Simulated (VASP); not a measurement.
Crystal: BAs2.

```
CELL_PARAMETERS angstrom
4.48524 0.00000 0.00000
-2.24262 3.88434 0.00000
0.00000 0.00000 2.82608
ATOMIC_POSITIONS crystal
B 0.00000 0.00000 0.50000
As 0.33333 0.66667 0.00000
As 0.66667 0.33333 0.00000
```

The cell was generated, and may not be a known phase.

* Program: VASP 6.6.1
* Task: relaxation of cell and atoms
* Functional: PBE
* Potentials or basis: VASP PAW PBE potentials, release 64 (B, As)
* Cutoff: 500 eV
* k mesh: 6 × 6 × 6
* Occupations: gaussian, width 0.1 eV
* Spin: no spin polarisation

At the start: pressure 1.1 GPa; volume 16.41 Å³/atom.

Q: Where does the relaxation end?

A: Over 7 steps the energy falls by 7.0 meV/atom and the volume is 16.59 Å³/atom (+1.1 %); space group P6/mmm (No. 191, to 0.1 Å) before and after.

Step by step:
```
step  energy change (eV)  largest force (eV/Å)  pressure (GPa)  volume (Å³)
   1              0.0000                0.0000            1.13        49.24
   2             -0.0119                0.0000           -0.12        50.06
   3             -0.0134                0.0000           -1.78        51.17
   4             -0.0155                0.0000           -1.03        50.64
   5             -0.0198                0.0000           -0.66        50.30
   6             -0.0198                0.0000           -0.69        50.32
   7             -0.0211                0.0000            0.05        49.76
```

Final structure:
```yaml
crystal:
  lattice:
    - [4.56539, 0.00000, 0.00000]
    - [-2.28270, 3.95375, 0.00000]
    - [0.00000, 0.00000, 2.75691]
  atoms:
    - { symbol: B, position: [0.00000, 0.00000, 0.50000] }
    - { symbol: As, position: [0.33333, 0.66667, 0.00000] }
    - { symbol: As, position: [0.66667, 0.33333, 0.00000] }
```

Caveat: the k points lie up to 0.38 Å⁻¹ apart in the final cell, too coarse for converged energies and pressures of a metal; an odd number of electrons without spin polarisation forces a metal; a magnetic or distorted state may lie lower.

Time and hardware: the PBE cell relaxation behind this (3 atoms in its input) took 70 s of wall time on one MPI rank of Intel Xeon 8481C. The command was `mpirun -np 1 vasp_std > vasp.out`. The host was shared with other jobs.
